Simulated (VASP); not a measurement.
Here is a VASP 6.6.1 calculation.

File INCAR:

```
SYSTEM = Be4ZnSe
PREC = Accurate
ENCUT = 600
EDIFF = 1E-6
ISMEAR = 0
SIGMA = 0.2
LREAL = .FALSE.
LASPH = .TRUE.
NELM = 120
ALGO = Normal
ISIF = 2
LWAVE = .FALSE.
LCHARG = .FALSE.
GGA = PE
NBANDS = 22
GGA_COMPAT = .FALSE.
```

Contents of KPOINTS:

```
Automatic mesh
0
G
  4 4 5
  0 0 0
```

The input POSCAR:

```
Be4ZnSe
1.0
    3.4582290308     -3.6409840314      0.0000000000
    3.4582290308      3.6409840314      0.0000000000
    0.0000000000      0.0000000000      3.5924827175
Be Zn Se
4 1 1
Direct
    0.2114062091      0.7885937909      0.5000000000
    0.7885937909      0.2114062091      0.5000000000
    0.3291689224      0.3291689224      0.0000000000
    0.6708310776      0.6708310776      0.0000000000
    0.5000000000      0.5000000000      0.5000000000
    0.0000000000      0.0000000000      0.0000000000
```

Potentials or basis: VASP PAW PBE potentials, release 64 (Be, Zn, Se).

The run is started by

```console
$ cat potpaw_PBE.64/Be/POTCAR potpaw_PBE.64/Zn/POTCAR potpaw_PBE.64/Se/POTCAR > POTCAR
$ mpirun -np 1 vasp_std > vasp.out
```

Q: Estimate the pressure.

A: 0.6 GPa.

Q: Predict the band gap on the k mesh.

A: Zero (bands 13 and 14 overlap by 0.79 eV).

Forces on the atoms (eV/Å):
```
Be   0.000  0.012  0.000
Be   0.000 -0.012  0.000
Be  -0.010  0.000  0.000
Be   0.010  0.000  0.000
Zn   0.000  0.000  0.000
Se   0.000  0.000  0.000
```

Caveat: semilocal functionals underestimate gaps, and a narrow one can read as zero.

Time and hardware: the PBE single point behind this (6 atoms in its input) needed 17 s on one MPI rank of Intel Xeon 6975P-C (Granite Rapids). The host was shared with other jobs.
